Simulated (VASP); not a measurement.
# MoSe2 in VASP: a series of runs

The runs below take MoSe2 through single point, relaxation of the atoms, with PBEsol.

All numbers are computed with VASP 6.6.1; they aren't measurements. Logs are shortened: lines on timing, memory, paths and dates and some standing lists are left out, and cuts for length are marked.

## 1. The cell of the first run

The cell holds a slab with vacuum, 3 atoms: a = 3.398 Å, b = 3.398 Å, c = 18.000 Å, α = 90.00°, β = 90.00°, γ = 120.00°.

## 2. Single point, PBEsol

INCAR reads:

```
SYSTEM = MoSe2
PREC = Accurate
ENCUT = 400
EDIFF = 1E-6
ISMEAR = -1
SIGMA = 0.05
LREAL = .FALSE.
LASPH = .TRUE.
NELM = 120
ALGO = Normal
ISIF = 2
LWAVE = .FALSE.
LCHARG = .TRUE.
GGA = PS
LELF = .TRUE.
LVHAR = .TRUE.
NBANDS = 20
GGA_COMPAT = .FALSE.
NELMDL = -8
```

KPOINTS reads:

```
regular mesh
0
G
  9 9 1
  0 0 0
```

POSCAR reads:

```
MoSe2
1.0
    3.3981986183     -0.0000002887      0.0000000000
   -1.6990990592      2.9429264749      0.0000000000
    0.0000000000      0.0000000000     18.0000000000
Mo Se
1 2
Direct
    0.3333330000      0.6666670000      0.5000000000
    0.6666670000      0.3333330000      0.5899140000
    0.6666670000      0.3333330000      0.4100860000
```

Potentials or basis: VASP PAW PBE potentials, release 64 (Mo_sv, Se).

The run is started by

```
cat potpaw_PBE.64/Mo_sv/POTCAR potpaw_PBE.64/Se/POTCAR > POTCAR
mpirun -np 1 vasp_std > vasp.out
```

OUTCAR:

```text
SYSTEM = MoSe2
   PREC = Accurate
   ENCUT = 400
   EDIFF = 1E-6
   ISMEAR = -1
   LREAL = .FALSE.
   LASPH = .TRUE.
   NELM = 120
   ISIF = 2
   GGA = PS
   NELMDL = -8

 ion  position               nearest neighbor table
   1  0.333  0.667  0.500-   2 2.54   3 2.54   2 2.54   3 2.54   2 2.54   3 2.54
   2  0.667  0.333  0.590-   1 2.54   1 2.54   1 2.54
   3  0.667  0.333  0.410-   1 2.54   1 2.54   1 2.54

  LATTYP: Found a hexagonal cell.
 ALAT       =     3.3981986183
 C/A-ratio  =     5.2969240535

  Lattice vectors:

 A1 = (   3.3981986183,  -0.0000002887,   0.0000000000)
 A2 = (  -1.6990990592,   2.9429264749,   0.0000000000)
 A3 = (   0.0000000000,   0.0000000000,  18.0000000000)

Analysis of symmetry for initial positions (statically):
=====================================================================
 Subroutine PRICEL returns:
 Original cell was already a primitive cell.

 Routine SETGRP: Setting up the symmetry group for a
 hexagonal supercell.

 Subroutine GETGRP returns: Found 12 space group operations
 (whereof 12 operations were pure point group operations)
 out of a pool of 24 trial point group operations.

The static configuration has the point symmetry D_3h.

Analysis of symmetry for dynamics (positions and initial velocities):
=====================================================================
 Subroutine PRICEL returns:
 Original cell was already a primitive cell.

 Routine SETGRP: Setting up the symmetry group for a
 hexagonal supercell.

 Subroutine GETGRP returns: Found 12 space group operations
 (whereof 12 operations were pure point group operations)
 out of a pool of 24 trial point group operations.

The dynamic configuration has the point symmetry D_3h.

 Subroutine INISYM returns: Found 12 space group operations
 (whereof 12 operations are pure point group operations),
 and found     1 'primitive' translations

----------------------------------------------------------------------------------------

                                     Primitive cell

  volume of cell :     180.0117

  direct lattice vectors                    reciprocal lattice vectors
     3.398198618 -0.000000289  0.000000000     0.294273573  0.169898893  0.000000000
    -1.699099059  2.942926475  0.000000000     0.000000029  0.339797836  0.000000000
     0.000000000  0.000000000 18.000000000     0.000000000  0.000000000  0.055555556

  length of vectors
     3.398198618  3.398198618 18.000000000     0.339797836  0.339797836  0.055555556

  position of ions in fractional coordinates (direct lattice)
     0.333333000  0.666667000  0.500000000
     0.666667000  0.333333000  0.589914000
     0.666667000  0.333333000  0.410086000

  ion indices of the primitive-cell ions
   primitive index   ion index
                 1           1
                 2           2
                 3           3

----------------------------------------------------------------------------------------

 KPOINTS: regular mesh

Automatic generation of k-mesh.
 Grid dimensions read from file:
 generate k-points for:    9    9    1

 Generating k-lattice:

  Cartesian coordinates                     Fractional coordinates (reciprocal lattice)
     0.032697064  0.018877655  0.000000000     0.111111111  0.000000000  0.000000000
     0.000000003  0.037755315  0.000000000    -0.000000000  0.111111111  0.000000000
     0.000000000  0.000000000  0.055555556     0.000000000  0.000000000  1.000000000

  Length of vectors
     0.037755315  0.037755315  0.055555556

  Shift w.r.t. Gamma in fractional coordinates (k-lattice)
     0.000000000  0.000000000  0.000000000

 Subroutine IBZKPT returns following result:
 ===========================================

 Found     12 irreducible k-points:

 Following reciprocal coordinates:
            Coordinates               Weight
  0.000000  0.000000  0.000000      1.000000
  0.111111  0.000000  0.000000      6.000000
  0.222222  0.000000  0.000000      6.000000
  0.333333 -0.000000  0.000000      6.000000
  0.444444  0.000000  0.000000      6.000000
  0.111111  0.111111  0.000000      6.000000
  0.222222  0.111111  0.000000     12.000000
  0.333333  0.111111  0.000000     12.000000
  0.444444  0.111111  0.000000      6.000000
  0.222222  0.222222  0.000000      6.000000
  0.333333  0.222222  0.000000     12.000000
  0.333333  0.333333  0.000000      2.000000
   k-points           NKPTS =     12   k-points in BZ     NKDIM =     12   number of bands    NBANDS=     20
   number of dos      NEDOS =    301   number of ions     NIONS =      3
   total plane-waves  NPLWV =  69120
   dimension x,y,z NGX =    24 NGY =   24 NGZ =  120
   dimension x,y,z NGXF=    48 NGYF=   48 NGZF=  240
   ions per type =               1   2
   NGX,Y,Z   is equivalent  to a cutoff of  11.74, 11.74, 11.08 a.u.
   NGXF,Y,Z  is equivalent  to a cutoff of  23.48, 23.48, 22.17 a.u.
 SYSTEM =  MoSe2
   PREC   = accura    normal or accurate (medium, high low for compatibility)
   ISTART =      0    job   : 0-new  1-cont  2-samecut
   ICHARG =      2    charge: 1-file 2-atom 10-const
   ISPIN  =      1    spin polarized calculation?
   LNONCOLLINEAR =      F non collinear calculations
   LSORBIT =      F    spin-orbit coupling
   LASPH  =      T    aspherical Exc in radial PAW
   ENCUT  =  400.0 eV  29.40 Ry    5.42 a.u.   5.54  5.54 29.35*2*pi/ulx,y,z
   NELM   =    120;   NELMIN=  2; NELMDL= -8     # of ELM steps
   EDIFF  = 0.1E-05   stopping-criterion for ELM
   LREAL  =      F    real-space projection
[... 7 lines left out ...]
   TEBEG  =    0.0;   TEEND  =   0.0 temperature during run
   PSTRESS=    0.0 pullay stress
   NELECT =      26.0000    total number of electrons
   NUPDOWN=      -1.0000    fix difference up-down
   EMIN   =  10.00;   EMAX   =-10.00  energy-range for DOS
   EFERMI =   0.00;   METHOD = LEGACY
   ISMEAR =    -1;   SIGMA  =   0.05  broadening in eV -4-tet -1-fermi 0-gaus
   EFERMI_NEDOS =   21; number of points for ismear=-14 and -15
   IALGO  =     38    algorithm
   IMIX   =      4    mixing-type and parameters
     AMIX     =   0.40;   BMIX     =  1.00
     AMIX_MAG =   1.60;   BMIX_MAG =  1.00
  volume/ion in A,a.u.               =      60.00       404.93
  Fermi-wavevector in a.u.,A,eV,Ry     =   0.858946  1.623172 10.038212  0.737788
  Thomas-Fermi vector in A             =   1.976227
   LORBIT       =      0    0 simple, 1 ext, 2 COOP (PROOUT), +10 PAW based schemes
   GGA     = PS    functional components
   LHFCALC =     F    Hartree Fock is set to
   AEXX    =    0.0000 exact exchange contribution
   IVDW    =     0    specifies the selected vdW correction
   LEPSILON=     F    determine dielectric tensor
   LRPA    =     F    only Hartree local field effects (RPA)
 non-spin polarized calculation
  energy-cutoff  :      400.00
  volume of cell :      180.01
 maximum number of plane-waves:      3323
 NGX is ok and might be reduce to    24
   NGX = 11   NGY = 11   NGZ = 59

 number of electron      25.9999998 magnetization

 Free energy of the ion-electron system (eV)
  ---------------------------------------------------
  ext. energy  EPLUGINS =         0.00000000
  ---------------------------------------------------
  free energy    TOTEN  =       -21.46995847 eV

  energy without entropy =      -21.46995733  energy(sigma->0) =      -21.46995790

 E-fermi :  -1.0538     XC(G=0):  -4.2767

 val. band max:       -1.5922820776   @ k =   0.0000   0.0000   0.0000
 cond. band min:      -0.5088834277   @ k =   0.3333   0.3333   0.0000
 fundamental gap:      1.0833986499
 Fermi energy:        -1.0537768519

 k-point     1 :       0.0000    0.0000    0.0000
  band No.  band energies     occupation
      1     -62.4316      2.00000
      2     -36.5674      2.00000
      3     -36.4808      2.00000
      4     -36.4808      2.00000
      5     -15.6830      2.00000
      6     -14.5662      2.00000
[... 12 lines left out ...]
     19       3.6865      0.00000
     20       3.8543      0.00000

 k-point     2 :       0.1111    0.0000    0.0000
  band No.  band energies     occupation
      1     -62.4297      2.00000
      2     -36.5626      2.00000
      3     -36.5038      2.00000
      4     -36.4860      2.00000
      5     -15.5351      2.00000
      6     -14.4930      2.00000
[... 12 lines left out ...]
     19       3.9079      0.00000
     20       4.3862      0.00000

 k-point     3 :       0.2222    0.0000    0.0000
  band No.  band energies     occupation
      1     -62.4250      2.00000
      2     -36.5615      2.00000
      3     -36.5505      2.00000
      4     -36.4993      2.00000
      5     -15.1328      2.00000
      6     -14.2948      2.00000
[... 12 lines left out ...]
     19       4.5133      0.00000
     20       5.1985      0.00000

 k-point     4 :       0.3333   -0.0000    0.0000
  band No.  band energies     occupation
      1     -62.4196      2.00000
      2     -36.6265      2.00000
      3     -36.5367      2.00000
      4     -36.5142      2.00000
      5     -14.6110      2.00000
      6     -14.0420      2.00000
[... 12 lines left out ...]
     19       5.3576      0.00000
     20       5.4483      0.00000

 k-point     5 :       0.4444    0.0000    0.0000
  band No.  band energies     occupation
      1     -62.4161      2.00000
      2     -36.6685      2.00000
      3     -36.5276      2.00000
      4     -36.5240      2.00000
      5     -14.2161      2.00000
      6     -13.8566      2.00000
[... 12 lines left out ...]
     19       5.6590      0.00000
     20       5.6901      0.00000

 k-point     6 :       0.1111    0.1111    0.0000
  band No.  band energies     occupation
      1     -62.4264      2.00000
      2     -36.5542      2.00000
      3     -36.5421      2.00000
      4     -36.4973      2.00000
      5     -15.2594      2.00000
      6     -14.3568      2.00000
[... 12 lines left out ...]
     19       4.3209      0.00000
     20       5.0553      0.00000

 k-point     7 :       0.2222    0.1111    0.0000
  band No.  band energies     occupation
      1     -62.4214      2.00000
      2     -36.5988      2.00000
      3     -36.5412      2.00000
      4     -36.5162      2.00000
      5     -14.7928      2.00000
      6     -14.1275      2.00000
[... 12 lines left out ...]
     19       5.0746      0.00000
     20       5.8361      0.00000

 k-point     8 :       0.3333    0.1111    0.0000
  band No.  band energies     occupation
      1     -62.4169      2.00000
      2     -36.6479      2.00000
      3     -36.5329      2.00000
      4     -36.5298      2.00000
      5     -14.3207      2.00000
      6     -13.8996      2.00000
[... 12 lines left out ...]
     19       5.7640      0.00000
     20       5.9497      0.00000

 k-point     9 :       0.4444    0.1111    0.0000
  band No.  band energies     occupation
      1     -62.4152      2.00000
      2     -36.6672      2.00000
      3     -36.5395      2.00000
      4     -36.5253      2.00000
      5     -14.1120      2.00000
      6     -13.8009      2.00000
[... 12 lines left out ...]
     19       6.3060      0.00000
     20       6.5430      0.00000

 k-point    10 :       0.2222    0.2222    0.0000
  band No.  band energies     occupation
      1     -62.4173      2.00000
      2     -36.6306      2.00000
      3     -36.5458      2.00000
      4     -36.5306      2.00000
      5     -14.3647      2.00000
      6     -13.9151      2.00000
[... 12 lines left out ...]
     19       5.9047      0.00000
     20       5.9132      0.00000

 k-point    11 :       0.3333    0.2222    0.0000
  band No.  band energies     occupation
      1     -62.4146      2.00000
      2     -36.6461      2.00000
      3     -36.5703      2.00000
      4     -36.5237      2.00000
      5     -14.0545      2.00000
      6     -13.7603      2.00000
[... 12 lines left out ...]
     19       6.1027      0.00000
     20       6.7619      0.00000

 k-point    12 :       0.3333    0.3333    0.0000
  band No.  band energies     occupation
      1     -62.4136      2.00000
      2     -36.6291      2.00000
      3     -36.6015      2.00000
      4     -36.5212      2.00000
      5     -13.9469      2.00000
      6     -13.7011      2.00000
[... 12 lines left out ...]
     19       5.2500      0.00000
     20       7.3025      0.00000

------------------------ aborting loop because EDIFF is reached ----------------------------------------

  FORCE on cell =-STRESS in cart. coord.  units (eV):
  Direction    XX          YY          ZZ          XY          YZ          ZX
  --------------------------------------------------------------------------------------
  -------------------------------------------------------------------------------------
  Total       -3.0886473     -3.0886473      0.0292790      0.0000000      0.0000000     -0.0000000
  in kB      -27.4902224    -27.4902224      0.2605950      0.0000000      0.0000000     -0.0000000
  external PRESSURE =     -18.2399499 kB  Pullay stress =       0.0000000 kB

 VOLUME and BASIS-vectors are now :
 -----------------------------------------------------------------------------
  energy-cutoff  :      400.00
  volume of cell :      180.01
      direct lattice vectors                 reciprocal lattice vectors
     3.398198618 -0.000000289  0.000000000     0.294273573  0.169898893  0.000000000
    -1.699099059  2.942926475  0.000000000     0.000000029  0.339797836  0.000000000
     0.000000000  0.000000000 18.000000000     0.000000000  0.000000000  0.055555556

 POSITION                                       TOTAL-FORCE (eV/Angst)
 -----------------------------------------------------------------------------------
     -0.00000      1.96195      9.00000        -0.000000      0.000000      0.000000
      1.69910      0.98097     10.61845        -0.000000     -0.000000      0.044001
      1.69910      0.98097      7.38155         0.000000     -0.000000     -0.044001
 -----------------------------------------------------------------------------------
    total drift:                                0.002127     -0.001228      0.000000

  FREE ENERGIE OF THE ION-ELECTRON SYSTEM (eV)
  ---------------------------------------------------
  free  energy   TOTEN  =       -21.4699584710 eV

  energy  without entropy=      -21.4699573346  energy(sigma->0) =      -21.46995790
```

It took 58 s on 1 thread of Intel Xeon 8481C, shared host; peak memory 0.25 GiB.

What came out:

```
Free energy            : -21.4700 eV
Largest force          : 0.044 eV/Å
Band gap on the k mesh : 1.08 eV (least direct gap 1.21 eV)
```

Forces in eV/Å, atoms in the order of the input:
```
Mo   0.000  0.000  0.000
Se   0.000  0.000  0.044
Se   0.000  0.000 -0.044
```

Levels at points of the mesh, in eV from the valence-band top:
```csv
k point,band 11,band 12,band 13,band 14,band 15,band 16
"(0.00, 0.00, 0.00)",-1.43,-1.43,0.00,2.62,2.62,2.95
```

Caveat: there is no dipole correction, which matters where the two faces differ; the PAW data sets were made with another functional, which shifts forces and pressure a little.

## 3. Relaxation of the atoms, PBEsol

INCAR reads:

```
SYSTEM = MoSe2
PREC = Accurate
ENCUT = 450
EDIFF = 1E-7
ISMEAR = -1
SIGMA = 0.05
LREAL = .False.
LASPH = .True.
NELM = 120
ALGO = Normal
ISIF = 2
LWAVE = .False.
LCHARG = .False.
GGA = PS
IBRION = 2
NSW = 100
EDIFFG = -0.03
GGA_COMPAT = .False.
NELMIN = 4
NELMDL = -8
```

KPOINTS reads:

```
regular mesh
0
Gamma
  9 9 1
  0 0 0
```

POSCAR reads:

```
MoSe2
1.0
    3.3981990000      0.0000000000      0.0000000000
   -1.6990990000      2.9429260000      0.0000000000
    0.0000000000      0.0000000000     18.0000000000
Mo Se
1 2
Direct
    0.3333330000      0.6666670000      0.5000000000
    0.6666670000      0.3333330000      0.5923950000
    0.6666670000      0.3333330000      0.4076050000
```

Potentials or basis: VASP PAW PBE potentials, release 64 (Mo_sv, Se).

The run is started by

```
cat potpaw_PBE.64/Mo_sv/POTCAR potpaw_PBE.64/Se/POTCAR > POTCAR
mpirun -np 1 vasp_std > vasp.out
```

It took 2.1 min on 1 thread of Intel Xeon 8481C, shared host; peak memory 0.26 GiB.

Results (log left out):

* Free energy: -21.4713 eV
* Energy gained by relaxing: 9.5 meV/atom
* Ionic steps: 3
* Band gap on the k mesh: 1.10 eV (least direct gap 1.21 eV)

The path:
| step | energy change (eV) | largest force (eV/Å) | pressure (GPa) |
| --- | --- | --- | --- |
| 1 | 0.0000 | 0.6605 | -2.90 |
| 2 | -0.0267 | 0.1684 | -2.09 |
| 3 | -0.0284 | 0.0006 | -1.83 |

Final structure:
```
CELL_PARAMETERS angstrom
3.39820 0.00000 0.00000
-1.69910 2.94293 0.00000
0.00000 0.00000 18.00000
ATOMIC_POSITIONS crystal
Mo 0.33333 0.66667 0.50000
Se 0.66667 0.33333 0.59006
Se 0.66667 0.33333 0.40994
```

Levels at points of the mesh, in eV from the valence-band top:
```
           k point  band 11  band 12  band 13  band 14  band 15  band 16
(0.00, 0.00, 0.00)    -1.42    -1.42     0.00     2.63     2.63     2.95
```

Caveat: there is no dipole correction, which matters where the two faces differ; the PAW data sets were made with another functional, which shifts forces and pressure a little.
